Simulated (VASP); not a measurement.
# HfPd2N4 (P-42m) in VASP: further runs

Runs on HfPd2N4. Level: PBE. Tasks: single point.

Everything below comes from runs of VASP 6.6.1. Logs are shortened: lines on timing, memory, paths and dates and some standing lists are left out, and cuts for length are marked.

**1. The cell of the first run**

The structure is tetragonal, space group P-42m (No. 111). The conventional cell has a = 4.780 Å, b = 4.780 Å, c = 4.649 Å, α = 90.00°, β = 90.00°, γ = 90.00°. Within 2.7 Å of Hf (site symmetry -42m) lie 4 N at 2.06 Å. Within 2.6 Å of Pd (site symmetry 222) lie 4 N at 1.99 Å. Within 2.6 Å of N (site symmetry m) lie 2 Pd at 1.99 Å and 1 Hf at 2.06 Å.

The cell was generated, and may not be a known phase.

**2. Single point, PBE**

File INCAR:

```
SYSTEM = HfPd2N4
PREC = Accurate
ENCUT = 600
EDIFF = 1E-6
ISMEAR = 0
SIGMA = 0.15
LREAL = .False.
LASPH = .True.
NELM = 120
ALGO = Normal
ISIF = 2
LWAVE = .False.
LCHARG = .False.
GGA = PE
NBANDS = 34
GGA_COMPAT = .False.
```

File KPOINTS:

```
regular mesh
0
Gamma
  3 3 3
  0 0 0
```

File POSCAR:

```
HfPd2N4
1.0
    4.7802422257      0.0000000000      0.0000000000
    0.0000000000      4.7802422257      0.0000000000
    0.0000000000      0.0000000000      4.6488436049
Hf Pd N
1 2 4
Direct
    0.0000000000      0.0000000000      0.0000000000
    0.0000000000      0.5000000000      0.5000000000
    0.5000000000      0.0000000000      0.5000000000
    0.2373512259      0.2373512259      0.2762502777
    0.7626487741      0.7626487741      0.2762502777
    0.2373512259      0.7626487741      0.7237497223
    0.7626487741      0.2373512259      0.7237497223
```

Potentials or basis: VASP PAW PBE potentials, release 64 (Hf_pv, Pd, N).

Started as:

```console
> cat potpaw_PBE.64/Hf_pv/POTCAR potpaw_PBE.64/Pd/POTCAR potpaw_PBE.64/N/POTCAR > POTCAR
> mpirun -np 1 vasp_std > vasp.out
```

OUTCAR:

```text
SYSTEM = HfPd2N4
   PREC = Accurate
   ENCUT = 600
   EDIFF = 1E-6
   ISMEAR = 0
   LREAL = .False.
   LASPH = .True.
   NELM = 120
   ISIF = 2
   GGA = PE

 ion  position               nearest neighbor table
   1  0.000  0.000  0.000-   4 2.06   5 2.06   6 2.06   7 2.06   2 3.33   3 3.33   2 3.33   3 3.33
                             2 3.33   2 3.33   3 3.33   3 3.33
   2  0.000  0.500  0.500-   4 1.99   5 1.99   6 1.99   7 1.99   1 3.33   1 3.33   1 3.33   1 3.33
                             3 3.38   3 3.38   3 3.38   3 3.38
   3  0.500  0.000  0.500-   4 1.99   5 1.99   6 1.99   7 1.99   1 3.33   1 3.33   1 3.33   1 3.33
                             2 3.38   2 3.38   2 3.38   2 3.38
   4  0.237  0.237  0.276-   2 1.99   3 1.99   1 2.06
   5  0.763  0.763  0.276-   2 1.99   3 1.99   1 2.06
   6  0.237  0.763  0.724-   2 1.99   3 1.99   1 2.06
   7  0.763  0.237  0.724-   2 1.99   3 1.99   1 2.06

  LATTYP: Found a simple tetragonal cell.
 ALAT       =     4.7802422257
 C/A-ratio  =     0.9725121417

  Lattice vectors:

 A1 = (   4.7802422257,   0.0000000000,   0.0000000000)
 A2 = (   0.0000000000,   4.7802422257,   0.0000000000)
 A3 = (   0.0000000000,   0.0000000000,   4.6488436049)

Analysis of symmetry for initial positions (statically):
=====================================================================
 Subroutine PRICEL returns:
 Original cell was already a primitive cell.

 Routine SETGRP: Setting up the symmetry group for a
 simple tetragonal supercell.

 Subroutine GETGRP returns: Found  8 space group operations
 (whereof  8 operations were pure point group operations)
 out of a pool of 16 trial point group operations.

The static configuration has the point symmetry D_2d.

Analysis of symmetry for dynamics (positions and initial velocities):
=====================================================================
 Subroutine PRICEL returns:
 Original cell was already a primitive cell.

 Routine SETGRP: Setting up the symmetry group for a
 simple tetragonal supercell.

 Subroutine GETGRP returns: Found  8 space group operations
 (whereof  8 operations were pure point group operations)
 out of a pool of 16 trial point group operations.

The dynamic configuration has the point symmetry D_2d.

 Subroutine INISYM returns: Found  8 space group operations
 (whereof  8 operations are pure point group operations),
 and found     1 'primitive' translations

----------------------------------------------------------------------------------------

                                     Primitive cell

  volume of cell :     106.2294

  direct lattice vectors                    reciprocal lattice vectors
     4.780242226  0.000000000  0.000000000     0.209194420  0.000000000  0.000000000
     0.000000000  4.780242226  0.000000000     0.000000000  0.209194420  0.000000000
     0.000000000  0.000000000  4.648843605     0.000000000  0.000000000  0.215107258

  length of vectors
     4.780242226  4.780242226  4.648843605     0.209194420  0.209194420  0.215107258

  position of ions in fractional coordinates (direct lattice)
     0.000000000  0.000000000  0.000000000
     0.000000000  0.500000000  0.500000000
     0.500000000  0.000000000  0.500000000
     0.237351226  0.237351226  0.276250278
     0.762648774  0.762648774  0.276250278
     0.237351226  0.762648774  0.723749722
     0.762648774  0.237351226  0.723749722

  ion indices of the primitive-cell ions
   primitive index   ion index
                 1           1
                 2           2
                 3           3
                 4           4
                 5           5
                 6           6
                 7           7

----------------------------------------------------------------------------------------

 KPOINTS: regular mesh

Automatic generation of k-mesh.
 Grid dimensions read from file:
 generate k-points for:    3    3    3

 Generating k-lattice:

  Cartesian coordinates                     Fractional coordinates (reciprocal lattice)
     0.069731473  0.000000000  0.000000000     0.333333333  0.000000000  0.000000000
     0.000000000  0.069731473  0.000000000     0.000000000  0.333333333  0.000000000
     0.000000000  0.000000000  0.071702419     0.000000000  0.000000000  0.333333333

  Length of vectors
     0.069731473  0.069731473  0.071702419

  Shift w.r.t. Gamma in fractional coordinates (k-lattice)
     0.000000000  0.000000000  0.000000000

 Subroutine IBZKPT returns following result:
 ===========================================

 Found      6 irreducible k-points:

 Following reciprocal coordinates:
            Coordinates               Weight
  0.000000  0.000000  0.000000      1.000000
  0.333333  0.000000  0.000000      4.000000
  0.333333  0.333333  0.000000      4.000000
  0.000000  0.000000  0.333333      2.000000
  0.333333  0.000000  0.333333      8.000000
  0.333333  0.333333  0.333333      8.000000
   k-points           NKPTS =      6   k-points in BZ     NKDIM =      6   number of bands    NBANDS=     34
   number of dos      NEDOS =    301   number of ions     NIONS =      7
   total plane-waves  NPLWV =  64000
   dimension x,y,z NGX =    40 NGY =   40 NGZ =   40
   dimension x,y,z NGXF=    80 NGYF=   80 NGZF=   80
   ions per type =               1   2   4
   NGX,Y,Z   is equivalent  to a cutoff of  13.91, 13.91, 14.30 a.u.
   NGXF,Y,Z  is equivalent  to a cutoff of  27.82, 27.82, 28.61 a.u.
 SYSTEM =  HfPd2N4
   PREC   = accura    normal or accurate (medium, high low for compatibility)
   ISTART =      0    job   : 0-new  1-cont  2-samecut
   ICHARG =      2    charge: 1-file 2-atom 10-const
   ISPIN  =      1    spin polarized calculation?
   LNONCOLLINEAR =      F non collinear calculations
   LSORBIT =      F    spin-orbit coupling
   LASPH  =      T    aspherical Exc in radial PAW
   ENCUT  =  600.0 eV  44.10 Ry    6.64 a.u.   9.55  9.55  9.28*2*pi/ulx,y,z
   NELM   =    120;   NELMIN=  2; NELMDL= -5     # of ELM steps
   EDIFF  = 0.1E-05   stopping-criterion for ELM
   LREAL  =      F    real-space projection
   EDIFFG = 0.1E-04   stopping-criterion for IOM
   NSW    =      0    number of steps for IOM
   IBRION =     -1    ionic relax: 0-MD 1-quasi-New 2-CG
   NFREE  =      0    steps in history (QN), initial steepest desc. (CG)
   ISIF   =      2    stress and relaxation
   ISYM   =      2    0-nonsym 1-usesym 2-fastsym
   POTIM  = 0.5000    time-step for ionic-motion
   TEBEG  =    0.0;   TEEND  =   0.0 temperature during run
   PSTRESS=    0.0 pullay stress
   NELECT =      50.0000    total number of electrons
   NUPDOWN=      -1.0000    fix difference up-down
   EMIN   =  10.00;   EMAX   =-10.00  energy-range for DOS
   EFERMI =   0.00;   METHOD = LEGACY
   ISMEAR =     0;   SIGMA  =   0.15  broadening in eV -4-tet -1-fermi 0-gaus
   EFERMI_NEDOS =   21; number of points for ismear=-14 and -15
   IALGO  =     38    algorithm
   IMIX   =      4    mixing-type and parameters
     AMIX     =   0.40;   BMIX     =  1.00
     AMIX_MAG =   1.60;   BMIX_MAG =  1.00
  volume/ion in A,a.u.               =      15.18       102.41
  Fermi-wavevector in a.u.,A,eV,Ry     =   1.273454  2.406479 22.064364  1.621685
  Thomas-Fermi vector in A             =   2.406276
   LORBIT       =      0    0 simple, 1 ext, 2 COOP (PROOUT), +10 PAW based schemes
   GGA     = PE    functional components
   LHFCALC =     F    Hartree Fock is set to
   AEXX    =    0.0000 exact exchange contribution
   IVDW    =     0    specifies the selected vdW correction
   LEPSILON=     F    determine dielectric tensor
   LRPA    =     F    only Hartree local field effects (RPA)
 non-spin polarized calculation
 Gauss-broadening in eV      SIGMA  =   0.15
  energy-cutoff  :      600.00
  volume of cell :      106.23
 maximum number of plane-waves:      3591
 NGX is ok and might be reduce to    40
   NGX = 19   NGY = 19   NGZ = 19

 number of electron      49.9999991 magnetization

 Free energy of the ion-electron system (eV)
  ---------------------------------------------------
  ext. energy  EPLUGINS =         0.00000000
  ---------------------------------------------------
  free energy    TOTEN  =       -49.28545956 eV

  energy without entropy =      -49.22081653  energy(sigma->0) =      -49.25313804

 E-fermi :   4.0093     XC(G=0): -10.3424

 val. band max:        3.9232686435   @ k =   0.3333   0.0000   0.0000
 cond. band min:       4.0398634228   @ k =   0.3333   0.3333   0.0000
 fundamental gap:      0.1165947793
 Fermi energy:         4.0092518827

 k-point     1 :       0.0000    0.0000    0.0000
  band No.  band energies     occupation
      1     -26.0284      2.00000
      2     -26.0284      2.00000
      3     -25.9396      2.00000
      4     -10.9068      2.00000
      5      -9.6854      2.00000
      6      -9.6854      2.00000
[... 26 lines left out ...]
     33       9.1397      0.00000
     34       9.5654      0.00000

 k-point     2 :       0.3333    0.0000    0.0000
  band No.  band energies     occupation
      1     -26.0326      2.00000
      2     -26.0281      2.00000
      3     -25.9399      2.00000
      4     -10.6378      2.00000
      5      -9.9245      2.00000
      6      -9.7084      2.00000
[... 26 lines left out ...]
     33       9.3331      0.00000
     34       9.7832      0.00000

 k-point     3 :       0.3333    0.3333    0.0000
  band No.  band energies     occupation
      1     -26.0322      2.00000
      2     -26.0322      2.00000
      3     -25.9402      2.00000
      4     -10.4169      2.00000
      5      -9.9161      2.00000
      6      -9.8689      2.00000
[... 26 lines left out ...]
     33       9.8980      0.00000
     34      10.0683      0.00000

 k-point     4 :       0.0000    0.0000    0.3333
  band No.  band energies     occupation
      1     -26.0283      2.00000
      2     -26.0283      2.00000
      3     -25.9484      2.00000
      4     -10.5622      2.00000
      5      -9.9214      2.00000
      6      -9.6902      2.00000
[... 26 lines left out ...]
     33       9.3842      0.00000
     34       9.4140      0.00000

 k-point     5 :       0.3333    0.0000    0.3333
  band No.  band energies     occupation
      1     -26.0314      2.00000
      2     -26.0280      2.00000
      3     -25.9474      2.00000
      4     -10.3664      2.00000
      5      -9.9348      2.00000
      6      -9.8147      2.00000
[... 26 lines left out ...]
     33       9.7713      0.00000
     34      10.0887      0.00000

 k-point     6 :       0.3333    0.3333    0.3333
  band No.  band energies     occupation
      1     -26.0310      2.00000
      2     -26.0310      2.00000
      3     -25.9464      2.00000
      4     -10.2369      2.00000
      5      -9.9427      2.00000
      6      -9.9357      2.00000
[... 26 lines left out ...]
     33       9.9711      0.00000
     34      10.1789      0.00000

------------------------ aborting loop because EDIFF is reached ----------------------------------------

  FORCE on cell =-STRESS in cart. coord.  units (eV):
  Direction    XX          YY          ZZ          XY          YZ          ZX
  --------------------------------------------------------------------------------------
  -------------------------------------------------------------------------------------
  Total       -0.0674141     -0.0674141     -0.7267224      0.0000000      0.0000000      0.0000000
  in kB       -1.0167560     -1.0167560    -10.9606011      0.0000000      0.0000000      0.0000000
  external PRESSURE =      -4.3313710 kB  Pullay stress =       0.0000000 kB

 VOLUME and BASIS-vectors are now :
 -----------------------------------------------------------------------------
  energy-cutoff  :      600.00
  volume of cell :      106.23
      direct lattice vectors                 reciprocal lattice vectors
     4.780242226  0.000000000  0.000000000     0.209194420  0.000000000  0.000000000
     0.000000000  4.780242226  0.000000000     0.000000000  0.209194420  0.000000000
     0.000000000  0.000000000  4.648843605     0.000000000  0.000000000  0.215107258

 POSITION                                       TOTAL-FORCE (eV/Angst)
 -----------------------------------------------------------------------------------
      0.00000      0.00000      0.00000        -0.000000     -0.000000      0.000000
      0.00000      2.39012      2.32442        -0.000000     -0.000000      0.000000
      2.39012      0.00000      2.32442         0.000000     -0.000000      0.000000
      1.13460      1.13460      1.28424        -0.043669     -0.043669      0.012645
      3.64565      3.64565      1.28424         0.043669      0.043669      0.012645
      1.13460      3.64565      3.36460        -0.043669      0.043669     -0.012645
      3.64565      1.13460      3.36460         0.043669     -0.043669     -0.012645
 -----------------------------------------------------------------------------------
    total drift:                                0.000000      0.000000     -0.000000

  FREE ENERGIE OF THE ION-ELECTRON SYSTEM (eV)
  ---------------------------------------------------
  free  energy   TOTEN  =       -49.2854595588 eV

  energy  without entropy=      -49.2208165258  energy(sigma->0) =      -49.25313804
```

It took 44 s on 1 thread of Intel Xeon 8259CL, shared host; peak memory 0.26 GiB.

What came out:

```yaml
Free_energy: -49.2855 eV
Pressure: -0.4 GPa
Largest_force: 0.063 eV/Å
Band_gap_on_the_k_mesh: zero (bands 25 and 26 overlap by 0.27 eV)
```

Forces in eV/Å, atoms in the order of the input:
```
Hf   0.000  0.000  0.000
Pd   0.000  0.000  0.000
Pd   0.000  0.000  0.000
N   -0.044 -0.044  0.013
N    0.044  0.044  0.013
N   -0.044  0.044 -0.013
N    0.044 -0.044 -0.013
```

Stress tensor (GPa, compression positive):
```
-0.10  0.00  0.00
 0.00 -0.10  0.00
 0.00  0.00 -1.10
```

Caveat: the k points lie up to 0.45 Å⁻¹ apart; spin-orbit coupling is left out, which moves the levels of the heavy elements.

**3. Single point, PBE**

This run uses another cell than the first one, of 15.11 Å³/atom.

File INCAR:

```
PREC = Accurate
ENCUT = 600
EDIFF = 1E-6
ISMEAR = 0
SIGMA = 0.15
LREAL = F
LASPH = T
NELM = 120
ALGO = Normal
ISIF = 2
LWAVE = F
LCHARG = F
GGA = PE
NBANDS = 34
GGA_COMPAT = F
```

File KPOINTS:

```
Automatic mesh
0
Gamma
  3 3 3
```

File POSCAR:

```
HfPd2N4
1.0
    5.0511239080      0.0000000000      0.0000000000
    0.0000000000      5.0511239080      0.0000000000
    0.0000000000      0.0000000000      4.1466281525
Hf Pd N
1 2 4
Direct
    0.0000000000      0.0000000000      0.5000000000
    0.5000000000      0.0000000000      0.0000000000
    0.0000000000      0.5000000000      0.0000000000
    0.7644158669      0.2355841331      0.2033985032
    0.2355841331      0.7644158669      0.2033985032
    0.2355841331      0.2355841331      0.7966014968
    0.7644158669      0.7644158669      0.7966014968
```

Potentials or basis: VASP PAW PBE potentials, release 64 (Hf_pv, Pd, N).

Started as:

```console
> cat potpaw_PBE.64/Hf_pv/POTCAR potpaw_PBE.64/Pd/POTCAR potpaw_PBE.64/N/POTCAR > POTCAR
> mpirun -np 1 vasp_std > vasp.out
```

It took 48 s on 1 thread of Intel Xeon 8259CL, shared host; peak memory 0.25 GiB.

Results (log left out):

* Free energy: -49.4752 eV
* Pressure: -0.5 GPa
* Largest force: 0.145 eV/Å
* Band gap on the k mesh: zero (bands 25 and 26 overlap by 0.07 eV)

Forces in eV/Å, atoms in the order of the input:
```
Hf   0.000  0.000  0.000
Pd   0.000  0.000  0.000
Pd   0.000  0.000  0.000
N    0.083 -0.083  0.085
N   -0.083  0.083  0.085
N   -0.083 -0.083 -0.085
N    0.083  0.083 -0.085
```

Stress tensor (GPa, compression positive):
```
-0.15  0.00  0.00
 0.00 -0.15  0.00
 0.00  0.00 -1.05
```

Levels at points of the mesh, in eV from the Fermi level:
```csv
k point,band 21,band 22,band 23,band 24,band 25,band 26,band 27,band 28,band 29,band 30
"(0.00, 0.00, 0.00)",-1.50,-1.50,-0.65,-0.50,-0.46,1.09,1.11,1.16,1.16,3.14
```

Caveat: the k points lie up to 0.51 Å⁻¹ apart; spin-orbit coupling is left out, which moves the levels of the heavy elements.

The gap in the log of VASP goes by the Fermi energy; the results here count the filled bands.